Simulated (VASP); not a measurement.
Wanted: the native input for a VASP 6.6.1 run.

| Quantity | Value |
| --- | --- |
| Task | single point |
| Functional | PBEsol |
| Potentials or basis | VASP PAW PBE potentials, release 64 (Ta_pv, Si) |
| Cutoff | 520 eV |
| k mesh | 9 × 9 × 3 |
| Occupations | gaussian, width 0.15 eV |
| Spin | no spin polarisation |
| Dipole correction | no |
| Further INCAR settings | LREAL = Auto; ALGO = Normal; EDIFF = 1e-07; NBANDS = 72 |

The structure of TaSi2 lies in POSCAR:

```
TaSi2
1.0
   -4.7608595400      0.0000000000      0.0000000000
   -2.3804297700     -4.1230253055      0.0000000000
    0.0000000000      0.0000000000     12.8115682148
Ta Si
6 12
Direct
    0.5000000000      1.0000000000      0.0853017517
    0.5000000000      1.0000000000      0.5970099202
    0.0000000000      0.5000000000      0.2558711412
    0.0000000000      0.5000000000      0.7675793098
    0.5000000000      0.5000000000      0.9381486993
    0.5000000000      0.5000000000      0.4264405307
    0.1592675414      0.6814649172      0.0853017517
    0.1592675414      0.6814649172      0.5970099202
    0.3185350828      0.8407324586      0.2558711412
    0.3185350828      0.8407324586      0.7675793098
    0.1592675414      0.1592675414      0.9381486993
    0.1592675414      0.1592675414      0.4264405307
    0.8407324586      0.3185350828      0.0853017517
    0.8407324586      0.3185350828      0.5970099202
    0.6814649172      0.1592675414      0.2558711412
    0.6814649172      0.1592675414      0.7675793098
    0.8407324586      0.8407324586      0.9381486993
    0.8407324586      0.8407324586      0.4264405307
```

This cell differs from its parent crystal: the distance across one plane changed.

One way to write it, as run:

INCAR

```
ALGO = Normal
EDIFF = 1E-7
ENCUT = 520
GGA = PS
ISIF = 2
ISMEAR = 0
LASPH = T
LCHARG = T
LELF = T
LREAL = Auto
LVHAR = T
LWAVE = F
NBANDS = 72
NELM = 80
PREC = Accurate
SIGMA = 0.15
```

KPOINTS

```
k-points
0
Gamma
  9 9 3
```

Potentials or basis: VASP PAW PBE potentials, release 64 (Ta_pv, Si).

Command:

```sh
$ cat potpaw_PBE.64/Ta_pv/POTCAR potpaw_PBE.64/Si/POTCAR > POTCAR
$ mpirun -np 1 vasp_std > vasp.out
```

It gave:

The pressure is 7.9 GPa. The largest force is 4.422 eV/Å and the band gap on the k mesh is zero (bands 57 and 58 overlap by 0.52 eV).

Caveat: the cell differs from its parent crystal (the distance across one plane changed); the stress differs along the axes, from 3 to 16 GPa; the PAW data sets were made with another functional, which shifts forces and pressure a little; spin-orbit coupling is left out, which moves the levels of the heavy elements.

It took 13 min on 1 thread of Intel(R) Xeon(R) 6975P-C (Granite Rapids), on a shared host, peak memory 0.68 GiB.
